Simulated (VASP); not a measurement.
## SiNi: single point with r2SCAN

The system is SiNi.

```
CELL_PARAMETERS angstrom
5.04855 0.00000 0.00000
0.00000 3.32533 0.00000
0.00000 0.00000 5.50023
ATOMIC_POSITIONS crystal
Si 0.32287 0.75000 0.08479
Si 0.17713 0.25000 0.58479
Si 0.82287 0.75000 0.41521
Si 0.67713 0.25000 0.91521
Ni 0.00908 0.25000 0.18750
Ni 0.49092 0.75000 0.68750
Ni 0.50908 0.25000 0.31250
Ni 0.99092 0.75000 0.81250
```

```yaml
Program: VASP 6.6.1
Task: single point
Functional: r2SCAN
Potentials_or_basis: VASP PAW PBE potentials, release 64 (Si, Ni)
Cutoff: 520 eV
k_mesh: 8 × 10 × 6
Occupations: gaussian, width 0.1 eV
Spin: no spin polarisation
```

| Item | Value |
| --- | --- |
| Pressure | 5.8 GPa |
| Largest force | 0.013 eV/Å |
| Band gap on the k mesh | zero (bands 28 and 29 overlap by 2.01 eV) |

Forces in eV/Å, atoms in the order of the input:
```
Si  -0.007  0.000  0.006
Si   0.007  0.000  0.006
Si  -0.007  0.000 -0.006
Si   0.007  0.000 -0.006
Ni   0.013  0.000 -0.002
Ni  -0.013  0.000 -0.002
Ni   0.013  0.000  0.002
Ni  -0.013  0.000  0.002
```

Stress tensor (GPa, compression positive):
```
5.86 0.00 0.00
0.00 5.70 0.00
0.00 0.00 5.96
```

Levels at points of the mesh, in eV from the Fermi level:
```tsv
k point	band 24	band 25	band 26	band 27	band 28	band 29	band 30	band 31	band 32	band 33
(0.00, 0.00, 0.00)	-2.16	-2.02	-1.40	-1.24	-1.04	0.69	1.58	3.50	4.15	4.42
(0.50, 0.00, 0.00)	-2.20	-2.06	-2.06	1.04	1.04	1.20	1.20	4.23	4.23	5.00
(0.00, 0.50, 0.00)	-2.39	-2.18	-2.18	-1.58	-1.58	-0.62	-0.62	2.20	2.20	2.90
(0.50, 0.50, 0.00)	-2.35	-1.90	-1.90	-1.90	-1.90	0.60	0.60	0.60	0.60	4.72
(0.00, 0.00, 0.50)	-2.30	-1.59	-1.59	-0.25	-0.25	0.92	0.92	3.72	3.72	4.86
(0.50, 0.00, 0.50)	-2.34	-1.10	-1.10	0.86	0.86	2.44	2.44	2.88	2.88	3.18
(0.00, 0.50, 0.50)	-2.26	-2.24	-2.24	-1.87	-1.87	0.16	0.16	1.64	1.64	2.62
(0.50, 0.50, 0.50)	-2.45	-2.13	-2.13	-2.13	-2.13	2.81	2.81	2.81	2.81	3.94
```

Run time: 20 min on 1 thread of Intel Xeon 8259CL, on a shared host, peak memory 0.44 GiB.

Caveat: the cell stands under pressure; the PAW data sets were made with another functional, which shifts forces and pressure a little. Spin polarisation is off, so any magnetic state and its effect on volume and gap are missing.
